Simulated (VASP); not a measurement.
Set up this calculation in VASP 6.6.1, as the native input.

```
Task                   : single point
Functional             : LDA
Potentials or basis    : VASP PAW LDA potentials, release 64 (Ga_d)
Cutoff                 : 520 eV
k mesh                 : 12 × 12 × 8
Occupations            : fermi-dirac, width 0.1 eV
Spin                   : no spin polarisation
Dipole correction      : no
Further INCAR settings : ALGO = Normal; EDIFF = 1e-06; NBANDS = 20; ISYM = 0
```

The structure of Ga lies in POSCAR:

```
Ga
1.0
   -2.9459815191      2.5876748077      1.3171732077
    2.5876748077     -2.9459815191      1.3171732077
    2.6405262906      2.6405262906     -1.9734126058
Ga
2
Direct
    0.9916734366      0.0083265634      0.0000000000
    0.7583265634      0.2416734366      0.5000000000
```

These files were run (other wordings do the same):

INCAR

```
ALGO     = Normal         # electronic algorithm
EDIFF    = 1E-6           # SCF threshold, eV
ENCUT    = 520            # plane-wave cutoff, eV
ISIF     = 2              # what is computed and relaxed
ISMEAR   = -1             # smearing method
ISYM     = 0            
LASPH    = T              # aspherical terms in the spheres
LCHARG   = F              # write CHGCAR
LREAL    = F              # projectors in reciprocal space
LWAVE    = F              # write WAVECAR
NBANDS   = 20             # bands
NELM     = 100            # most SCF steps
PREC     = Accurate       # precision mode
SIGMA    = 0.1            # smearing width, eV
```

KPOINTS

```
k-points
0
Gamma
  12 12 8
```

Potentials or basis: VASP PAW LDA potentials, release 64 (Ga_d).

The run is started by

```console
$ cat potpaw_LDA.64/Ga_d/POTCAR > POTCAR
$ mpirun -np 1 vasp_std > vasp.out
```

It gave:

```json
{
  "Pressure": "0.1 GPa",
  "Band gap on the k mesh": "zero (bands 13 and 14 overlap by 8.40 eV)"
}
```

It took 110 s on 1 thread of Intel(R) Xeon(R) 6975P-C (Granite Rapids), with other jobs on the host, peak memory 0.41 GiB.
